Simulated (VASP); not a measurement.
Input of a VASP 6.6.1 run:

File INCAR:

```
PREC     = Accurate       # precision mode
ENCUT    = 520            # plane-wave cutoff, eV
EDIFF    = 1E-7           # SCF threshold, eV
ISMEAR   = 0              # smearing method
SIGMA    = 0.02           # smearing width, eV
LREAL    = Auto         
LASPH    = T              # aspherical terms in the spheres
NELM     = 100            # most SCF steps
ALGO     = Normal         # electronic algorithm
ISIF     = 2              # what is computed and relaxed
LWAVE    = F              # write WAVECAR
LCHARG   = F              # write CHGCAR
GGA      = CA             # functional
NELECT   = 278.0        
NBANDS   = 159            # bands
```

KPOINTS

```
Automatic mesh
0
Gamma
  2 2 2
  0.5 0.5 0.5
```

File POSCAR:

```
Zn15S16
1.0
   -5.2968478570      5.2968478570      5.2968478570
    5.2968478570     -5.2968478570      5.2968478570
    5.2968478570      5.2968478570     -5.2968478570
Zn S
15 16
Direct
    0.5000000135      0.1944263886      0.2735764815
    0.5000000135      0.4993640692      0.0094156943
    0.7412818163      0.7527452379      0.4900763756
    0.5000000135      0.7607709545      0.7500923393
    0.7558791772     -0.0060196179      0.2539287584
    0.7379425661      0.2417922007     -0.0080485604
   -0.0046692865      0.5016906416      0.4967849882
    0.7471124538      0.5055905082      0.7523570825
    0.0148788491      0.7517877816      0.2537925454
    0.0046692865      0.0063599146      0.0014542611
    0.2528875732      0.2584780679      0.5052446421
   -0.0148788491      0.2369089190      0.7389137098
    0.2587182107      0.5114634351      0.2487945728
    0.2441207554      0.7381011510     -0.0019504053
    0.2620574609      0.0038496480      0.7540089139
    0.7359494940      0.9975009935      0.4929007913
    0.7491621634      0.2433734241      0.2496496097
    0.7529868910      0.5046781732      1.0068862924
    1.0005091034      0.7549728835      0.5026589534
    0.7525109476      0.7573208837      0.7507622660
    1.0068556137      1.0016990564      0.2510397761
    0.9994908562      0.2544637936      1.0021497961
    0.2474890794      0.5048099497      0.4982513320
   -0.0068555868      0.4948433617      0.7441841084
    0.2640504386      0.7615514187      0.2569513108
    0.2508377692      0.9942112068      1.0004872979
    0.5000000135      0.2475072978      0.5247880579
    0.2470131360      0.2516912957      0.7538994149
    0.5000000135      0.4841764516      0.2529270306
    0.5000000135      0.7468389893      0.9974984449
    0.5000000135      0.0013844083      0.7381905438
```

Potentials or basis: VASP PAW LDA potentials, release 64 (Zn, S).

Launch:

```console
$ cat potpaw_LDA.64/Zn/POTCAR potpaw_LDA.64/S/POTCAR > POTCAR
$ mpirun -np 1 vasp_std > vasp.out
```

(1) Predict the largest force.

Results:

(1) 0.908 eV/Å.

Caveat: the cell carries a net charge on a neutralising background, which shifts energy and pressure.

Timing: the LDA single point behind this (31 atoms in its input) took 9.8 min on one MPI rank of AMD EPYC 9R45 (Zen 5). The host was shared with other jobs.
